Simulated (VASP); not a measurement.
A run of VASP 6.6.1:

Contents of POSCAR:

```
TiRh
1.0
    3.1152020000      0.0000000000      0.0000000000
    0.0000000000      3.1152020000      0.0000000000
    0.0000000000      0.0000000000      3.1152020000
Ti Rh
1 1
Direct
    0.5000000000      0.5000000000      0.5000000000
    0.0000000000      0.0000000000      0.0000000000
```

The input INCAR.step1:

```
PREC = Accurate
ENCUT = 440
ISMEAR = -1
SIGMA = 0.05
LREAL = F
LASPH = T
NELM = 120
NBANDS = 20
GGA = PE
ALGO = Normal
EDIFF = 1E-5
LWAVE = T
LCHARG = F
GGA_COMPAT = F
```

File INCAR.step2:

```
PREC = Accurate
ENCUT = 440
EDIFF = 1E-8
ISMEAR = -1
SIGMA = 0.05
LREAL = F
LASPH = T
NELM = 120
ALGO = Normal
ISIF = 2
LWAVE = F
LCHARG = F
METAGGA = R2SCAN
LMIXTAU = T
LEFG = T
NBANDS = 20
ISTART = 1
GGA_COMPAT = F
```

KPOINTS

```
Automatic mesh
0
Gamma
  12 12 12
```

Potentials or basis: VASP PAW PBE potentials, release 64 (Ti_sv, Rh_pv).

Launch:

```sh
$ cat potpaw_PBE.64/Ti_sv/POTCAR potpaw_PBE.64/Rh_pv/POTCAR > POTCAR
$ cp INCAR.step1 INCAR
$ mpirun -np 1 vasp_std > vasp.out
$ cp INCAR.step2 INCAR
$ mpirun -np 1 vasp_std > vasp.out
```

Hardware: 1 thread of Intel(R) Xeon(R) Processor (Emerald Rapids) (shared host).

How long does it take, and how much memory?

It took 4.2 min on 1 thread of Intel(R) Xeon(R) Processor (Emerald Rapids), with other jobs on the host, peak memory 0.17 GiB. Counts: k points 84.
